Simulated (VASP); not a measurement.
The system is Si2BN.

```
Si B N
1.0
     3.81693    0.00000    0.00000
     0.00000    3.59028    0.00000
    -0.12684    0.00000    6.10336
Si B N
4 2 2
Direct
  0.40202 0.00000 0.75258
  0.43229 0.00000 0.26013
  0.87968 0.50000 0.49765
  0.87313 0.50000 0.00079
  0.10088 0.00000 0.00053
  0.10142 0.00000 0.49576
  0.60513 0.50000 0.74614
  0.60547 0.50000 0.24642
```

| Item | Value |
| --- | --- |
| Program | VASP 6.6.1 |
| Task | relaxation of cell and atoms |
| Functional | PBE |
| Potentials or basis | VASP PAW PBE potentials, release 64 (Si, B, N) |
| Cutoff | 600 eV |
| k mesh | 4 × 6 × 4 |
| Occupations | gaussian, width 0.1 eV |
| Spin | no spin polarisation |

At the start: pressure 5.4 GPa; volume 10.45 Å³/atom.

**Question.** How do energy, volume and symmetry change on relaxing?

**Answer.** Over 14 steps the energy falls by 205.5 meV/atom and the volume is 11.10 Å³/atom (+6.2 %); space group P-4m2 (No. 115, to 0.05 Å).

The path:
```csv
step,energy change (eV),largest force (eV/Å),pressure (GPa),volume (Å³)
1,0.0000,1.5156,5.42,83.64
2,-0.6752,1.7592,-1.37,87.83
3,-0.8080,2.4865,-4.18,90.36
4,-1.2258,2.1517,-4.38,91.07
5,-1.4216,1.7170,-4.67,91.69
6,-1.6110,0.6594,-1.70,89.69
7,-1.6312,0.2457,-0.12,88.82
8,-1.6311,0.2442,-0.23,88.87
9,-1.6390,0.1276,0.03,88.73
10,-1.6413,0.1670,0.28,88.61
11,-1.6433,0.0875,0.10,88.71
12,-1.6435,0.0852,0.03,88.75
13,-1.6441,0.0487,-0.04,88.79
14,-1.6442,0.0246,-0.09,88.82
```

Final structure:
```yaml
crystal:
  lattice:
    - [4.32523, 0.00000, 0.04519]
    - [0.00000, 3.20655, 0.00000]
    - [-0.06899, 0.00000, 6.40371]
  atoms:
    - { symbol: Si, position: [0.37403, 0.00000, 0.74991] }
    - { symbol: Si, position: [0.37433, 0.00000, 0.25009] }
    - { symbol: Si, position: [0.87594, 0.50000, 0.50004] }
    - { symbol: Si, position: [0.87620, 0.50000, 0.99988] }
    - { symbol: B, position: [0.12488, 0.00000, 0.00006] }
    - { symbol: B, position: [0.12483, 0.00000, 0.49997] }
    - { symbol: N, position: [0.62463, 0.50000, 0.74996] }
    - { symbol: N, position: [0.62516, 0.50000, 0.25008] }
```

Caveat: the k points lie up to 0.36 Å⁻¹ apart in the final cell.

Timing: the PBE cell relaxation behind this (8 atoms in its input) took 13 min on one MPI rank of Intel Xeon 6975P-C. Command: `mpirun -np 1 vasp_std > vasp.out`. The host was shared with other jobs, which can slow a run.
